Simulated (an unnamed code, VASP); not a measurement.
**Two plane-wave programs on Zr3H**

```
Zr H
1.0
     3.22187    0.00000    0.00000
    -1.61094    2.79022    0.00000
     0.00000    0.00000   15.77697
Zr H
6 2
Direct
  0.33333 0.66667 0.08579
  0.66667 0.33333 0.58579
  0.33333 0.66667 0.41421
  0.66667 0.33333 0.91421
  0.33333 0.66667 0.75000
  0.66667 0.33333 0.25000
  0.00000 0.00000 0.00000
  0.00000 0.00000 0.50000
```

Change from the starting cell: species swapped into the Co3H type (P6_3/mmc, No. 194).

Alike in both runs: functional PBE; k mesh 6 × 6 × 2; occupations gaussian, width 0.2 eV; no spin polarisation.

The unnamed code relaxed the structure, and its values are those at the end. VASP's run is a single point on that final structure, the one shown.

|  | VASP | unnamed code |
| --- | --- | --- |
| version | VASP 6.6.1 | unnamed code |
| potentials or method | VASP PAW PBE potentials, release 64 (Zr_sv, H) | scalar-relativistic, plane waves, PAW |
| plane-wave cutoff (eV) | 520 | 420 |
| valence electrons in the cell | 74 | 74 |

```tsv
	VASP	unnamed code	unnamed code less VASP
gap on the k mesh at the Fermi level (eV)	none	none	-
pressure (GPa)	0.5	0.5	-0.01
rms of the force components (eV/Å)	0.006	0.007	+0.0008
```

A gap of «none» marks a metal or a gap that the smearing closes.

The k mesh is coarse, so the values compare programs but aren't converged.

Run times:

- unnamed code: 13 s of wall time on 1 thread of an Intel Xeon 6975P-C (Granite Rapids), started by `dft run input.yaml --threads 1 --pin off --max-ram 2560MiB --backend cpu --events-out ev --progress --plain --runs-dir out`.

Each run was timed once on a host shared with other jobs, which can slow it. The unnamed code's time covers its whole relaxation, of 6 steps. The unnamed code was a development build. These times show the scale of the cost.
